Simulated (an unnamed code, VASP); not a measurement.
## La in VASP and in the unnamed code

```
La
1.0
     2.88027    0.00000    0.00000
    -1.44014    2.49439    0.00000
     0.00000    0.00000    9.32572
La
4
Cartesian
  0.0000 0.0000 0.0000
  0.0000 0.0000 4.6629
  0.0000 1.6629 2.3314
  1.4401 0.8315 6.9943
```

Change from the starting cell: volume scaled by 0.45, LAPW.

Alike in both runs: task single point; functional PBE; k mesh 9 × 9 × 3; occupations fermi-dirac, width 0.08 eV; no spin polarisation.

```csv
,VASP,unnamed code
version,VASP 6.6.1,unnamed code
potentials or method,"VASP PAW PBE potentials, release 64 (La), cutoff 520 eV","all-electron LAPW, scalar-relativistic"
```

```tsv
	VASP	unnamed code	unnamed code less VASP
pressure (GPa)	89.2	88.7	-0.54
traceless stress, the component that is largest in VASP (GPa)	-0.06	0.01	+0.072
```

Both programs put the cell under a high pressure, so it lies far from rest at this level. The unnamed code ran all-electron here, and VASP with PAW potentials.

Spin-orbit coupling is off throughout. Noted on VASP's run: the cell as given lies far from equilibrium.

Time and hardware:

- unnamed code: 64 s of wall time on 1 thread of an Arm Neoverse V1, started by `dft run input.yaml --threads 1 --pin off --max-ram 3072MiB --backend cpu --events-out ev --progress --plain --runs-dir out`.

Each time is that of a single run on a host shared with other jobs, which can slow it. A time includes anything else that the run computed. The unnamed code was a development build. These times show the scale of the cost.
